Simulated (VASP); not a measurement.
Crystal: NbInSe4.

```xyz
6
Lattice="6.0340 0.0000 0.0000 -3.0170 5.2256 0.0000 0.0000 0.0000 4.8258" Properties=species:S:1:pos:R:3 pbc="T T T"
Nb    3.0170    1.7419    0.0000
In    0.0000    0.0000    0.0000
Se    0.0000    3.4837    0.0000
Se    1.4712    4.3331    2.4129
Se   -1.4712    4.3331    2.4129
Se    0.0000    1.7849    2.4129
```

The cell was generated, and may not be a known phase.

| Property | Result |
| --- | --- |
| Program | VASP 6.6.1 |
| Task | relaxation of cell and atoms |
| Functional | PBE |
| Potentials or basis | VASP PAW PBE potentials, release 64 (Nb_sv, In_d, Se) |
| Cutoff | 500 eV |
| k mesh | 3 × 3 × 4 |
| Occupations | gaussian, width 0.1 eV |
| Spin | collinear spin |
| Starting moments | [2.64, 0.17, -0.11, -0.06, -0.06, -0.06] μB |

At the start: pressure -2.4 GPa; volume 25.36 Å³/atom.

Problem. Where does the relaxation end?

Solution. Over 30 steps the energy falls by 218.8 meV/atom and the volume is 27.91 Å³/atom (+10.1 %); space group P-6m2 (No. 187, to 0.1 Å) before and after; moment 3.99 μB per cell.

Step by step:
```
step  energy change (eV)  largest force (eV/Å)  pressure (GPa)  volume (Å³)
   1              0.0000                0.4913           -2.45       152.16
   2             -0.1413                0.3760            0.12       143.76
   3             -0.1539                0.3017            1.29       140.79
   4             -0.2371                0.0856            0.94       141.30
   5             -0.3846                0.3334            1.93       142.14
   6              0.1630                4.3606           11.17       141.29
   7             -0.4668                0.4453            2.65       142.23
   8             -0.4444                1.5006            5.38       142.03
   9             -0.5020                0.9188            3.93       142.19
  10             -0.5499                0.9490            3.62       143.74
  11             -0.6574                1.0796            3.01       148.30
  12             -0.7857                1.7912            3.11       157.00
  13              0.0511                6.2523            7.27       172.77
  14             -0.7984                1.9800            3.19       158.43
  15             -1.0113                1.1693            0.87       165.63
  16             -1.1133                0.4629           -1.27       174.33
  17             -1.1172                0.3393           -1.67       176.29
  18             -1.1743                0.3794           -1.27       175.20
  19             -1.2431                0.4850           -0.05       172.52
  20             -1.2440                0.4992            0.16       172.12
  21             -1.2686                0.3033           -0.13       171.97
  22             -1.2872                0.1451           -0.35       171.75
  23             -1.2924                0.0388            0.03       171.29
  24             -1.2950                0.0699           -0.31       171.51
  25             -1.2955                0.0531           -0.26       171.46
  26             -1.3059                0.0522           -0.26       170.20
  27             -1.3111                0.0509           -0.26       168.53
  28             -1.3116                0.0321            0.26       166.79
  29             -1.3121                0.0408            0.04       167.50
  30             -1.3125                0.0344            0.04       167.47
```

Final structure:
```
Nb In Se
1.0
     5.19313    0.00000    0.00000
    -2.59657    4.49738    0.00000
     0.00000    0.00000    7.17058
Nb In Se
1 1 4
Direct
  0.66667 0.33333 0.00000
  0.00000 0.00000 0.00000
  0.33333 0.66667 0.00000
  0.66267 0.83134 0.50000
  0.16866 0.83134 0.50000
  0.16866 0.33733 0.50000
```

Caveat: the k points lie up to 0.47 Å⁻¹ apart in the final cell, too coarse for converged energies and pressures of a metal; a cell axis changed by over 15 % at a fixed basis, so the end point is rough.

Timing: the PBE cell relaxation behind this (6 atoms in its input) needed 40 min (wall time) on one MPI rank of AMD EPYC 9755. The command was `mpirun -np 1 vasp_std > vasp.out`. The host was shared, so the time is rough.
